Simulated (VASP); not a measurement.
**Cu3B: single point with PBE**

Cu3B:

```
Cu B
1.0
     2.72004    1.57041    2.36554
    -2.72004    1.57041    2.36554
     0.00000   -3.14083    2.36554
Cu B
3 1
Direct
  0.00000 0.00000 0.50000
  0.50000 0.00000 0.00000
  0.00000 0.50000 0.00000
  0.00000 0.00000 0.00000
```

The cell was generated, and may not be a known phase.

```
Program             : VASP 6.6.1
Task                : single point
Functional          : PBE
Potentials or basis : VASP PAW PBE potentials, release 64 (Cu, B)
Cutoff              : 600 eV
k mesh              : 6 × 6 × 6
Occupations         : gaussian, width 0.2 eV
Spin                : no spin polarisation
```

```
Pressure               : 0.1 GPa
Band gap on the k mesh : zero (bands 18 and 19 overlap by 2.07 eV)
```

Stress tensor (GPa, compression positive):
```
 0.28  0.00  0.00
 0.00  0.28  0.00
 0.00  0.00 -0.11
```

Levels at points of the mesh, in eV from the Fermi level:
| k point | band 16 | band 17 | band 18 | band 19 | band 20 | band 21 |
| --- | --- | --- | --- | --- | --- | --- |
| (0.00, 0.00, 0.00) | -1.68 | -1.41 | -1.25 | -1.25 | 4.95 | 5.07 |
| (0.50, 0.00, 0.00) | -2.03 | -1.91 | 0.54 | 0.63 | 5.25 | 6.08 |
| (0.50, 0.50, 0.00) | -1.99 | -1.01 | -0.64 | 0.78 | 1.84 | 6.04 |
| (0.50, 0.50, 0.50) | -1.77 | 0.30 | 0.82 | 0.82 | 1.07 | 1.60 |

Run time: 39 s on 1 thread of Intel Xeon 8481C, with other jobs on the host, peak memory 0.2 GiB.
